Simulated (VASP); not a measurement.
Input of a VASP 6.6.1 run:

INCAR

```
SYSTEM = LiZn15S16
PREC     = Accurate       ! precision mode
ENCUT    = 650            ! plane-wave cutoff, eV
EDIFF    = 1E-8           ! SCF threshold, eV
ISMEAR   = 0              ! smearing method
SIGMA    = 0.01           ! smearing width, eV
LREAL    = .False.        ! projectors in reciprocal space
LASPH    = .True.         ! aspherical terms in the spheres
NELM     = 200            ! most SCF steps
ALGO     = Normal         ! electronic algorithm
ISIF     = 2              ! what is computed and relaxed
LWAVE    = .False.        ! write WAVECAR
LCHARG   = .False.        ! write CHGCAR
ISPIN    = 2              ! spin polarisation
MAGMOM   = 0.01 0.01 0.01 0.01 0 0.01 0.01 0.01 0.01 0.01 0.01 0 0.01 0 0.01 0.01 0.03 0.03 0.09 0.03 0.03 0.09 0.09 0.03 0.03 0.03 0.03 0.09 0.03 0.03 0.03 0.03 ! initial moments
LORBIT   = 11             ! projections on sites
NUPDOWN  = 1.0            ! fixed moment
GGA      = PE             ! functional
LEFG     = .True.       
NBANDS   = 166            ! bands
GGA_COMPAT= .False.      
NCORE    = 4
```

File KPOINTS:

```
Automatic mesh
0
Gamma
  1 1 1
  0.25 0.25 0.25
```

File POSCAR:

```
LiZn15S16
1.0
   -5.4436607502      5.4436607502     -5.4436607502
    5.4436607502      5.4436607502      5.4436607502
    5.4436607502     -5.4436607502     -5.4436607502
Zn Li S
15 1 16
Direct
    0.0000000000      0.0000000000      0.0000000000
    0.0000000000      0.2500000000      0.7500000000
    0.0000000000      0.5000000000      0.5000000000
    0.0000000000      0.7500000000      0.2500000000
    0.2500000000      0.0000000000      0.7500000000
    0.2500000000      0.2500000000      0.5000000000
    0.2500000000      0.7500000000      0.0000000000
    0.5000000000      0.0000000000      0.5000000000
    0.5000000000      0.2500000000      0.2500000000
    0.5000000000      0.5000000000      0.0000000000
    0.5000000000      0.7500000000      0.7500000000
    0.7500000000      0.0000000000      0.2500000000
    0.7500000000      0.2500000000      0.0000000000
    0.7500000000      0.5000000000      0.7500000000
    0.7500000000      0.7500000000      0.5000000000
    0.2500000000      0.5000000000      0.2500000000
    0.0000000000      0.0000000000      0.7500000000
    0.0000000000      0.2500000000      0.5000000000
    0.0000000000      0.5000000000      0.2500000000
    0.0000000000      0.7500000000      0.0000000000
    0.2500000000      0.0000000000      0.5000000000
    0.2500000000      0.2500000000      0.2500000000
    0.2500000000      0.5000000000      0.0000000000
    0.2500000000      0.7500000000      0.7500000000
    0.5000000000      0.0000000000      0.2500000000
    0.5000000000      0.2500000000      0.0000000000
    0.5000000000      0.5000000000      0.7500000000
    0.5000000000      0.7500000000      0.5000000000
    0.7500000000      0.0000000000      0.0000000000
    0.7500000000      0.2500000000      0.7500000000
    0.7500000000      0.5000000000      0.5000000000
    0.7500000000      0.7500000000      0.2500000000
```

Potentials or basis: VASP PAW PBE potentials, release 64 (Zn, Li_sv, S).

Launch:

```sh
$ cat potpaw_PBE.64/Zn/POTCAR potpaw_PBE.64/Li_sv/POTCAR potpaw_PBE.64/S/POTCAR > POTCAR
$ mpirun -np 4 vasp_std > vasp.out
```

Estimate the largest force.

0.360 eV/Å.

What does it give for the pressure?

0.3 GPa.

Electric field gradients, principal values (V/Å²):
| atom | least | middle | greatest (by size) |
| --- | --- | --- | --- |
| 1 Zn | 0.508 | 3.134 | -3.642 |
| 2 Zn | 0.508 | 3.134 | -3.642 |
| 3 Zn | 0.503 | 3.134 | -3.637 |
| 4 Zn | 0.503 | 3.134 | -3.637 |
| 5 Zn | 0.537 | 0.543 | -1.080 |
| 6 Zn | 0.503 | 3.134 | -3.637 |
| 7 Zn | 0.503 | 3.134 | -3.637 |
| 8 Zn | 0.508 | 3.127 | -3.635 |
| 9 Zn | 0.503 | 3.134 | -3.637 |
| 10 Zn | 0.503 | 3.134 | -3.637 |
| 11 Zn | 0.508 | 3.127 | -3.635 |
| 12 Zn | 0.537 | 0.543 | -1.080 |
| 13 Zn | 0.508 | 3.134 | -3.642 |
| 14 Zn | 0.537 | 0.543 | -1.080 |
| 15 Zn | 0.508 | 3.127 | -3.635 |
| 16 Li | -0.001 | -0.001 | 0.002 |
| 17 S | -3.473 | -4.150 | 7.623 |
| 18 S | -3.473 | -4.149 | 7.622 |
| 19 S | 23.571 | 23.571 | -47.142 |
| 20 S | -3.473 | -4.149 | 7.622 |
| 21 S | -3.472 | -4.150 | 7.622 |
| 22 S | 23.571 | 23.571 | -47.142 |
| 23 S | 23.571 | 23.571 | -47.142 |
| 24 S | -3.472 | -4.150 | 7.622 |
| 25 S | -3.472 | -4.150 | 7.622 |
| 26 S | -3.473 | -4.149 | 7.622 |
| 27 S | -3.472 | -4.150 | 7.622 |
| 28 S | 23.571 | 23.571 | -47.142 |
| 29 S | -3.473 | -4.150 | 7.623 |
| 30 S | -3.473 | -4.150 | 7.623 |
| 31 S | -3.472 | -4.150 | 7.622 |
| 32 S | -3.472 | -4.150 | 7.622 |

Caveat: the k points lie up to 0.82 Å⁻¹ apart, too coarse for converged energies, forces and pressures; without QUAD_EFG the Cq values of the log hold for a quadrupole moment of 1 mb, not for the nuclei; the total moment is fixed, so each spin has its own Fermi level and the state may be an excited one.

Timing: the VASP run behind this (32 atoms in its input) took 11 min of wall time on 4 MPI ranks of AMD EPYC 7R13 (Zen 3). The host was shared, so the time is rough.
